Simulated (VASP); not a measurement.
Wanted: the native input for a VASP 6.6.1 run.

| Property | Result |
| --- | --- |
| Task | single point |
| Functional | PBE |
| Potentials or basis | VASP PAW PBE potentials, release 64 (Ga_d, Sb) |
| Cutoff | 500 eV |
| k mesh | 12 × 12 × 12 |
| Occupations | gaussian, width 0.1 eV |
| Spin | no spin polarisation |
| Dipole correction | no |
| Further INCAR settings | ALGO = Normal; EDIFF = 1e-06; NBANDS = 16 |

The structure of GaSb lies in POSCAR:

```
GaSb
1.0
   -0.0295649017      3.1082830615      3.1082830615
    3.1082830615     -0.0295649017      3.1082830615
    3.1082830615      3.1082830615     -0.0295649017
Ga Sb
1 1
Direct
   -0.0006433840     -0.0006433840     -0.0006433840
    0.2506433840      0.2506433840      0.2506433840
```

This cell differs from its parent crystal: strained cell.

The input as run:

INCAR

```
SYSTEM = GaSb
PREC = Accurate
ENCUT = 500
EDIFF = 1E-6
ISMEAR = 0
SIGMA = 0.1
LREAL = .FALSE.
LASPH = .TRUE.
NELM = 120
ALGO = Normal
ISIF = 2
LWAVE = .FALSE.
LCHARG = .TRUE.
GGA = PE
LELF = .TRUE.
LVHAR = .TRUE.
NBANDS = 16
GGA_COMPAT = .FALSE.
```

KPOINTS

```
regular mesh
0
G
  12 12 12
  0 0 0
```

Potentials or basis: VASP PAW PBE potentials, release 64 (Ga_d, Sb).

Run with:

```sh
$ cat potpaw_PBE.64/Ga_d/POTCAR potpaw_PBE.64/Sb/POTCAR > POTCAR
$ mpirun -np 1 vasp_std > vasp.out
```

It gave:

| Quantity | Value |
| --- | --- |
| Pressure | -0.6 GPa |
| Band gap on the k mesh | 0.10 eV |

Caveat: the cell differs from its parent crystal (strained cell); semilocal functionals underestimate gaps, and a narrow one can read as zero; spin-orbit coupling is left out, which moves the levels of the heavy elements.

Wall time 2.4 min on 1 thread of Intel Xeon 8259CL, with other jobs on the host, peak memory 0.32 GiB.
